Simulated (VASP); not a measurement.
# HfSi20H8 in VASP: notebook

Runs on HfSi20H8. Level: LDA. Tasks: single point.

All numbers are computed with VASP 6.6.1; they aren't measurements. Logs are shortened: lines on timing, memory, paths and dates and some standing lists are left out, and cuts for length are marked.

**1. The cell of the first run**

The cell holds a slab with vacuum, 29 atoms: a = 7.679 Å, b = 7.679 Å, c = 18.256 Å, α = 90.00°, β = 90.00°, γ = 90.00°.

**2. Single point, LDA**

Input file INCAR:

```
PREC     = Accurate       # precision mode
ENCUT    = 520            # plane-wave cutoff, eV
EDIFF    = 1E-7           # SCF threshold, eV
ISMEAR   = -1             # smearing method
SIGMA    = 0.02           # smearing width, eV
LREAL    = Auto         
LASPH    = T              # aspherical terms in the spheres
NELM     = 100            # most SCF steps
ALGO     = Normal         # electronic algorithm
ISIF     = 2              # what is computed and relaxed
LWAVE    = F              # write WAVECAR
LCHARG   = F              # write CHGCAR
GGA      = CA             # functional
NBANDS   = 69             # bands
```

Input file KPOINTS:

```
regular mesh
0
Gamma
  2 2 1
```

Input file POSCAR:

```
HfSi20H8
1.0
    7.6791800000      0.0000000000      0.0000000000
    0.0000000000      7.6791800000      0.0000000000
    0.0000000000      0.0000000000     18.2555000000
H Si Hf
8 20 1
Direct
    0.4093920184      0.0000000000      0.0547780121
    0.0906079816      0.0000000000      0.0547780121
    0.9093920184      0.0000000000      0.0547780121
    0.5906079816      0.0000000000      0.0547780121
    0.4093920184      0.5000000000      0.0547780121
    0.0906079816      0.5000000000      0.0547780121
    0.9093920184      0.5000000000      0.0547780121
    0.5906079816      0.5000000000      0.0547780121
    0.2500000000      0.0000000000      0.1021883816
    0.7500000000      0.0000000000      0.1021883816
    0.2500000000      0.5000000000      0.1021883816
    0.7500000000      0.5000000000      0.1021883816
    0.2596424358      0.2501688982      0.1706955712
    0.7393982170      0.2513338664      0.1715956835
    0.2562562669      0.7482992976      0.1791359316
    0.7439023437      0.7507232543      0.1788984690
    0.0007124459      0.2752329025      0.2317565117
    0.4986368336      0.2471266463      0.2486398620
   -0.0001962449      0.7502881818      0.2498965791
    0.5002505476      0.7488790470      0.2602141820
    0.0025270927      0.0391358192      0.3059018378
    0.4961309671      0.0118063387      0.3304476459
    0.0005781867      0.4866369847      0.3224189970
    0.4851921690      0.4838292630      0.3291543370
    0.2330504038      0.0847003196      0.3967203309
    0.7680253621      0.0557549113      0.3946927775
    0.2344854529      0.4395757099      0.4045785654
    0.7487962256      0.3658529947      0.3724416203
    1.0330117278      0.8057421496      0.4003138780
```

Potentials or basis: VASP PAW LDA potentials, release 64 (H, Si, Hf_pv).

Run with:

```
> cat potpaw_LDA.64/H/POTCAR potpaw_LDA.64/Si/POTCAR potpaw_LDA.64/Hf_pv/POTCAR > POTCAR
> mpirun -np 1 vasp_std > vasp.out
```

OUTCAR:

```text
PREC = Accurate
   ENCUT = 520
   EDIFF = 1E-7
   ISMEAR = -1
   LREAL = Auto
   LASPH = T
   NELM = 100
   ISIF = 2
   GGA = CA

 ion  position               nearest neighbor table
   1  0.409  0.000  0.055-   9 1.50
   2  0.091  0.000  0.055-   9 1.50
   3  0.909  0.000  0.055-  10 1.50
   4  0.591  0.000  0.055-  10 1.50
   5  0.409  0.500  0.055-  11 1.50
   6  0.091  0.500  0.055-  11 1.50
   7  0.909  0.500  0.055-  12 1.50
   8  0.591  0.500  0.055-  12 1.50
   9  0.250  0.000  0.102-   1 1.50   2 1.50  13 2.29  15 2.39
  10  0.750  0.000  0.102-   3 1.50   4 1.50  14 2.31  16 2.37
  11  0.250  0.500  0.102-   5 1.50   6 1.50  13 2.29  15 2.37
  12  0.750  0.500  0.102-   7 1.50   8 1.50  14 2.29  16 2.38
  13  0.260  0.250  0.171-  17 2.29  11 2.29   9 2.29  18 2.32
  14  0.739  0.251  0.172-  12 2.29  17 2.29  10 2.31  18 2.32
  15  0.256  0.748  0.179-  19 2.36  11 2.37  20 2.39   9 2.39
  16  0.744  0.751  0.179-  19 2.35  10 2.37  12 2.38  20 2.39
  17  0.001  0.275  0.232-  21 2.26  13 2.29  14 2.29  23 2.32
  18  0.499  0.247  0.249-  13 2.32  14 2.32  24 2.34  22 2.34  28 3.10
  19  1.000  0.750  0.250-  16 2.35  15 2.36  23 2.42  21 2.44  29 2.79
  20  0.500  0.749  0.260-  15 2.39  16 2.39  22 2.39  24 2.40
  21  0.003  0.039  0.306-  17 2.26  26 2.43  19 2.44  25 2.45  29 2.50
  22  0.496  0.012  0.330-  18 2.34  20 2.39  26 2.42  25 2.42
  23  0.001  0.487  0.322-  17 2.32  28 2.33  27 2.37  19 2.42  29 2.84
  24  0.485  0.484  0.329-  18 2.34  28 2.35  27 2.39  20 2.40
  25  0.233  0.085  0.397-  22 2.42  21 2.45  29 2.64  27 2.73
  26  0.768  0.056  0.395-  22 2.42  28 2.42  21 2.43  29 2.80
  27  0.234  0.440  0.405-  23 2.37  24 2.39  25 2.73  29 3.21
  28  0.749  0.366  0.372-  23 2.33  24 2.35  26 2.42  18 3.10
  29  0.033  0.806  0.400-  21 2.50  25 2.64  19 2.79  26 2.80  23 2.84  27 3.21

  LATTYP: Found a simple tetragonal cell.
 ALAT       =     7.6791800000
 C/A-ratio  =     2.3772720525

  Lattice vectors:

 A1 = (   7.6791800000,   0.0000000000,   0.0000000000)
 A2 = (   0.0000000000,   7.6791800000,   0.0000000000)
 A3 = (   0.0000000000,   0.0000000000,  18.2555000000)

Analysis of symmetry for initial positions (statically):
=====================================================================
 Subroutine PRICEL returns:
 Original cell was already a primitive cell.

 Routine SETGRP: Setting up the symmetry group for a
 simple tetragonal supercell.

 Subroutine GETGRP returns: Found  1 space group operations
 (whereof  1 operations were pure point group operations)
 out of a pool of 16 trial point group operations.

The static configuration has the point symmetry C_1 .

Analysis of symmetry for dynamics (positions and initial velocities):
=====================================================================
 Subroutine PRICEL returns:
 Original cell was already a primitive cell.

 Routine SETGRP: Setting up the symmetry group for a
 simple tetragonal supercell.

 Subroutine GETGRP returns: Found  1 space group operations
 (whereof  1 operations were pure point group operations)
 out of a pool of 16 trial point group operations.

The dynamic configuration has the point symmetry C_1 .

 Subroutine INISYM returns: Found  1 space group operations
 (whereof  1 operations are pure point group operations),
 and found     1 'primitive' translations

----------------------------------------------------------------------------------------

                                     Primitive cell

  volume of cell :    1076.5233

  direct lattice vectors                    reciprocal lattice vectors
     7.679180000  0.000000000  0.000000000     0.130222237  0.000000000  0.000000000
     0.000000000  7.679180000  0.000000000     0.000000000  0.130222237  0.000000000
     0.000000000  0.000000000 18.255500000     0.000000000  0.000000000  0.054778012

  length of vectors
     7.679180000  7.679180000 18.255500000     0.130222237  0.130222237  0.054778012

  position of ions in fractional coordinates (direct lattice)
     0.409392018  0.000000000  0.054778012
     0.090607982  0.000000000  0.054778012
     0.909392018  0.000000000  0.054778012
     0.590607982  0.000000000  0.054778012
     0.409392018  0.500000000  0.054778012
     0.090607982  0.500000000  0.054778012
[... 21 lines left out ...]
     0.748796226  0.365852995  0.372441620
     0.033011728  0.805742150  0.400313878

  ion indices of the primitive-cell ions
   primitive index   ion index
                 1           1
                 2           2
                 3           3
                 4           4
                 5           5
                 6           6
[... 21 lines left out ...]
                28          28
                29          29

----------------------------------------------------------------------------------------

 KPOINTS: regular mesh

Automatic generation of k-mesh.
 Grid dimensions read from file:
 generate k-points for:    2    2    1

 Generating k-lattice:

  Cartesian coordinates                     Fractional coordinates (reciprocal lattice)
     0.065111119  0.000000000  0.000000000     0.500000000  0.000000000  0.000000000
     0.000000000  0.065111119  0.000000000     0.000000000  0.500000000  0.000000000
     0.000000000  0.000000000  0.054778012     0.000000000  0.000000000  1.000000000

  Length of vectors
     0.065111119  0.065111119  0.054778012

  Shift w.r.t. Gamma in fractional coordinates (k-lattice)
     0.000000000  0.000000000  0.000000000

 Subroutine IBZKPT returns following result:
 ===========================================

 Found      4 irreducible k-points:

 Following reciprocal coordinates:
            Coordinates               Weight
  0.000000  0.000000  0.000000      1.000000
  0.500000  0.000000  0.000000      1.000000
  0.000000  0.500000  0.000000      1.000000
  0.500000  0.500000  0.000000      1.000000
   k-points           NKPTS =      4   k-points in BZ     NKDIM =      4   number of bands    NBANDS=     69
   number of dos      NEDOS =    301   number of ions     NIONS =     29
   total plane-waves  NPLWV = 504000
   dimension x,y,z NGX =    60 NGY =   60 NGZ =  140
   dimension x,y,z NGXF=   120 NGYF=  120 NGZF=  280
   ions per type =               8  20   1
   NGX,Y,Z   is equivalent  to a cutoff of  12.99, 12.99, 12.75 a.u.
   NGXF,Y,Z  is equivalent  to a cutoff of  25.98, 25.98, 25.50 a.u.
 SYSTEM =  unknown system
   PREC   = accura    normal or accurate (medium, high low for compatibility)
   ISTART =      0    job   : 0-new  1-cont  2-samecut
   ICHARG =      2    charge: 1-file 2-atom 10-const
   ISPIN  =      1    spin polarized calculation?
   LNONCOLLINEAR =      F non collinear calculations
   LSORBIT =      F    spin-orbit coupling
   LASPH  =      T    aspherical Exc in radial PAW
   ENCUT  =  520.0 eV  38.22 Ry    6.18 a.u.  14.28 14.28 33.94*2*pi/ulx,y,z
   NELM   =    100;   NELMIN=  2; NELMDL= -5     # of ELM steps
   EDIFF  = 0.1E-06   stopping-criterion for ELM
   LREAL  =      T    real-space projection
   EDIFFG = 0.1E-05   stopping-criterion for IOM
   NSW    =      0    number of steps for IOM
   IBRION =     -1    ionic relax: 0-MD 1-quasi-New 2-CG
   NFREE  =      0    steps in history (QN), initial steepest desc. (CG)
   ISIF   =      2    stress and relaxation
   ISYM   =      2    0-nonsym 1-usesym 2-fastsym
   POTIM  = 0.5000    time-step for ionic-motion
   TEBEG  =    0.0;   TEEND  =   0.0 temperature during run
   PSTRESS=    0.0 pullay stress
   NELECT =      98.0000    total number of electrons
   NUPDOWN=      -1.0000    fix difference up-down
   EMIN   =  10.00;   EMAX   =-10.00  energy-range for DOS
   EFERMI =   0.00;   METHOD = LEGACY
   ISMEAR =    -1;   SIGMA  =   0.02  broadening in eV -4-tet -1-fermi 0-gaus
   EFERMI_NEDOS =   21; number of points for ismear=-14 and -15
   IALGO  =     38    algorithm
   IMIX   =      4    mixing-type and parameters
     AMIX     =   0.40;   BMIX     =  1.00
     AMIX_MAG =   1.60;   BMIX_MAG =  1.00
  volume/ion in A,a.u.               =      37.12       250.51
  Fermi-wavevector in a.u.,A,eV,Ry     =   0.736448  1.391686  7.379207  0.542356
  Thomas-Fermi vector in A             =   1.829890
   LORBIT       =      0    0 simple, 1 ext, 2 COOP (PROOUT), +10 PAW based schemes
   GGA     = CA    functional components
   LHFCALC =     F    Hartree Fock is set to
   AEXX    =    0.0000 exact exchange contribution
   IVDW    =     0    specifies the selected vdW correction
   LEPSILON=     F    determine dielectric tensor
   LRPA    =     F    only Hartree local field effects (RPA)
 non-spin polarized calculation
  energy-cutoff  :      520.00
  volume of cell :     1076.52
 maximum number of plane-waves:     29043
 NGX is ok and might be reduce to    60

 number of electron      98.0000004 magnetization

 Free energy of the ion-electron system (eV)
  ---------------------------------------------------
  ext. energy  EPLUGINS =         0.00000000
  ---------------------------------------------------
  free energy    TOTEN  =      -148.19643665 eV

  energy without entropy =     -148.17988892  energy(sigma->0) =     -148.18816279

 E-fermi :  -0.1887     XC(G=0):  -4.9047

 val. band max:       -0.2019805409   @ k =   0.5000   0.0000   0.0000
 cond. band min:      -0.1817999891   @ k =   0.0000   0.0000   0.0000
 fundamental gap:      0.0201805518
 Fermi energy:        -0.1886902976

 k-point     1 :       0.0000    0.0000    0.0000
  band No.  band energies     occupation
      1     -31.9711      2.00000
      2     -31.7938      2.00000
      3     -31.7442      2.00000
      4     -12.2045      2.00000
      5     -10.9820      2.00000
      6     -10.4235      2.00000
[... 53 lines left out ...]
     60       1.6195      0.00000
     61       1.7942      0.00000

 k-point     2 :       0.5000    0.0000    0.0000
  band No.  band energies     occupation
      1     -31.9711      2.00000
      2     -31.7938      2.00000
      3     -31.7442      2.00000
      4     -11.8204      2.00000
      5     -11.5135      2.00000
      6     -10.5956      2.00000
[... 53 lines left out ...]
     60       1.9537      0.00000
     61       2.1400      0.00000

 k-point     3 :       0.0000    0.5000    0.0000
  band No.  band energies     occupation
      1     -31.9711      2.00000
      2     -31.7938      2.00000
      3     -31.7442      2.00000
      4     -11.8580      2.00000
      5     -11.4286      2.00000
      6     -10.6769      2.00000
[... 53 lines left out ...]
     60       1.7512      0.00000
     61       2.0322      0.00000

 k-point     4 :       0.5000    0.5000    0.0000
  band No.  band energies     occupation
      1     -31.9711      2.00000
      2     -31.7938      2.00000
      3     -31.7442      2.00000
      4     -11.4714      2.00000
      5     -11.1532      2.00000
      6     -11.0398      2.00000
[... 53 lines left out ...]
     60       2.3719      0.00000
     61       2.5395      0.00000
 [bands above 61 left out]

------------------------ aborting loop because EDIFF is reached ----------------------------------------

  FORCE on cell =-STRESS in cart. coord.  units (eV):
  Direction    XX          YY          ZZ          XY          YZ          ZX
  --------------------------------------------------------------------------------------
  -------------------------------------------------------------------------------------
  Total        6.9702460    -15.4616024     -0.4673956      2.6347893     -0.8259249     -0.0031515
  in kB       10.3737376    -23.0113266     -0.6956196      3.9213269     -1.2292146     -0.0046903
  external PRESSURE =      -4.4444029 kB  Pullay stress =       0.0000000 kB

 VOLUME and BASIS-vectors are now :
 -----------------------------------------------------------------------------
  energy-cutoff  :      520.00
  volume of cell :     1076.52
      direct lattice vectors                 reciprocal lattice vectors
     7.679180000  0.000000000  0.000000000     0.130222237  0.000000000  0.000000000
     0.000000000  7.679180000  0.000000000     0.000000000  0.130222237  0.000000000
     0.000000000  0.000000000 18.255500000     0.000000000  0.000000000  0.054778012

 POSITION                                       TOTAL-FORCE (eV/Angst)
 -----------------------------------------------------------------------------------
      3.14379      0.00000      1.00000        -0.441582     -0.127112     -0.065323
      0.69580      0.00000      1.00000         0.453339     -0.106364     -0.015341
      6.98338      0.00000      1.00000        -0.445491     -0.072707      0.007400
      4.53539      0.00000      1.00000         0.439553     -0.095055     -0.055637
      3.14379      3.83959      1.00000        -0.453371      0.165529     -0.111110
      0.69580      3.83959      1.00000         0.452512      0.070966      0.027855
[... 21 lines left out ...]
      5.75014      2.80945      6.79911        -0.017009     -0.121629     -0.176493
      0.25350      6.18744      7.30793         0.048587     -0.053444     -0.035579
 -----------------------------------------------------------------------------------
    total drift:                               -0.000746      0.010318      0.010638

  FREE ENERGIE OF THE ION-ELECTRON SYSTEM (eV)
  ---------------------------------------------------
  free  energy   TOTEN  =      -148.1964366526 eV

  energy  without entropy=     -148.1798889191  energy(sigma->0) =     -148.18816279
```

Run time: 12 min. Hardware: 1 thread of Intel Xeon 6975P-C (Granite Rapids), shared host; peak memory 0.78 GiB.

What came out:

| Item | Value |
| --- | --- |
| Free energy | -148.1964 eV |
| Largest force | 0.495 eV/Å |
| Band gap on the k mesh | 0.02 eV (least direct gap 0.11 eV) |

Forces on the atoms (eV/Å):
```
H   -0.442 -0.127 -0.065
H    0.453 -0.106 -0.015
H   -0.445 -0.073  0.007
H    0.440 -0.095 -0.056
H   -0.453  0.166 -0.111
H    0.453  0.071  0.028
H   -0.453  0.053  0.032
H    0.447  0.178 -0.090
Si   0.087 -0.365  0.137
Si  -0.115 -0.210  0.192
Si   0.369  0.272 -0.038
Si  -0.332  0.338  0.072
Si  -0.002  0.000 -0.004
Si   0.001  0.004  0.013
Si  -0.002 -0.003  0.000
Si  -0.001  0.000  0.001
Si   0.012  0.011  0.010
Si   0.000 -0.003  0.006
Si   0.004  0.045 -0.001
Si  -0.005  0.008  0.001
Si   0.000  0.019  0.012
Si  -0.004 -0.004  0.009
Si   0.008  0.025 -0.004
Si  -0.045  0.020  0.007
Si   0.000 -0.027  0.009
Si   0.009 -0.061  0.012
Si  -0.013  0.040  0.047
Si  -0.017 -0.122 -0.176
Hf   0.049 -0.053 -0.036
```

Caveat: there is no dipole correction, which matters where the two faces differ; spin-orbit coupling is left out, which moves the levels of the heavy elements.

**3. Single point, LDA**

Input file INCAR:

```
ALGO = Normal
EDIFF = 1E-6
ENCUT = 520
ISIF = 2
ISMEAR = -1
LASPH = True
LCHARG = False
LREAL = Auto
LWAVE = False
NBANDS = 69
NELM = 80
PREC = Accurate
SIGMA = 0.02
```

Input file KPOINTS:

```
k-points
0
Gamma
  2 2 1
```

Input file POSCAR:

```
HfSi20H8
1.0
    7.6791800000      0.0000000000      0.0000000000
    0.0000000000      7.6791800000      0.0000000000
    0.0000000000      0.0000000000     18.2555000000
H Si Hf
8 20 1
Direct
    0.4093920184      0.0000000000      0.0547780121
    0.0906079816      0.0000000000      0.0547780121
    0.9093920184      0.0000000000      0.0547780121
    0.5906079816      0.0000000000      0.0547780121
    0.4093920184      0.5000000000      0.0547780121
    0.0906079816      0.5000000000      0.0547780121
    0.9093920184      0.5000000000      0.0547780121
    0.5906079816      0.5000000000      0.0547780121
    0.2500000000      0.0000000000      0.1021883816
    0.7500000000      0.0000000000      0.1021883816
    0.2500000000      0.5000000000      0.1021883816
    0.7500000000      0.5000000000      0.1021883816
    0.2606114194      0.2500799565      0.1706763989
    0.7404139504      0.2511511646      0.1713954151
    0.2557681940      0.7481801442      0.1783431842
    0.7437900922      0.7503832440      0.1786254006
    0.0019649233      0.2748592949      0.2314219824
    0.4999649702      0.2432606086      0.2485964230
    0.0002043187      0.7551903979      0.2487252609
    0.4987697905      0.7444802700      0.2593136863
    0.0030570972      0.0396154277      0.3057253430
    0.4952209741      0.0054664691      0.3297889403
   -0.0078229707      0.4869598056      0.3204295144
    0.4777098596      0.4812404449      0.3299058366
    0.2330963723      0.0801288679      0.3965232943
    0.7678168763      0.0363727638      0.3952499247
    0.2256687563      0.4341901088      0.4042598121
    0.7408339172      0.3401742113      0.3611817261
    1.0389705672      0.7949165145      0.3967099778
```

Potentials or basis: VASP PAW LDA potentials, release 64 (H, Si, Hf_pv).

Run with:

```
> cat potpaw_LDA.64/H/POTCAR potpaw_LDA.64/Si/POTCAR potpaw_LDA.64/Hf_pv/POTCAR > POTCAR
> mpirun -np 1 vasp_std > vasp.out
```

It took 9.7 min on 1 thread of Intel Xeon 6975P-C (Granite Rapids), shared host; peak memory 0.76 GiB.

The run converged. Its results:

```yaml
Free_energy: -148.2559 eV
Largest_force: 0.497 eV/Å
Band_gap_on_the_k_mesh: 0.04 eV (least direct gap 0.17 eV)
```

Forces on the atoms (eV/Å):
```
H   -0.450 -0.106 -0.076
H    0.441 -0.088 -0.012
H   -0.433 -0.084  0.008
H    0.447 -0.079 -0.062
H   -0.455  0.164 -0.115
H    0.448  0.038  0.029
H   -0.449  0.040  0.028
H    0.444  0.169 -0.083
Si   0.134 -0.380  0.089
Si  -0.161 -0.249  0.166
Si   0.363  0.268 -0.075
Si  -0.309  0.339  0.069
Si  -0.005 -0.002 -0.004
Si  -0.005 -0.004  0.002
Si   0.001 -0.003 -0.006
Si   0.000  0.001 -0.001
Si   0.007 -0.006  0.004
Si  -0.014  0.004  0.005
Si  -0.002  0.000  0.010
Si  -0.004 -0.006  0.001
Si  -0.012 -0.015  0.009
Si  -0.003 -0.002  0.005
Si   0.004 -0.001  0.007
Si  -0.003 -0.006  0.000
Si   0.004 -0.002 -0.007
Si   0.007  0.010 -0.006
Si  -0.006  0.009  0.006
Si   0.004 -0.012  0.008
Hf   0.008  0.003 -0.001
```

Levels at points of the mesh, in eV from the valence-band top:
```
           k point  band 46  band 47  band 48  band 49  band 50  band 51  band 52  band 53
(0.00, 0.00, 0.00)    -1.11    -0.99    -0.94    -0.40     0.04     0.21     0.60     0.81
(0.50, 0.00, 0.00)    -1.18    -0.93    -0.84     0.00     0.17     0.66     0.83     0.99
(0.00, 0.50, 0.00)    -1.09    -0.90    -0.81    -0.30     0.29     0.33     0.54     0.62
(0.50, 0.50, 0.00)    -1.35    -1.09    -0.73    -0.07     0.34     0.51     0.73     1.15
```

Caveat: there is no dipole correction, which matters where the two faces differ; spin-orbit coupling is left out, which moves the levels of the heavy elements.
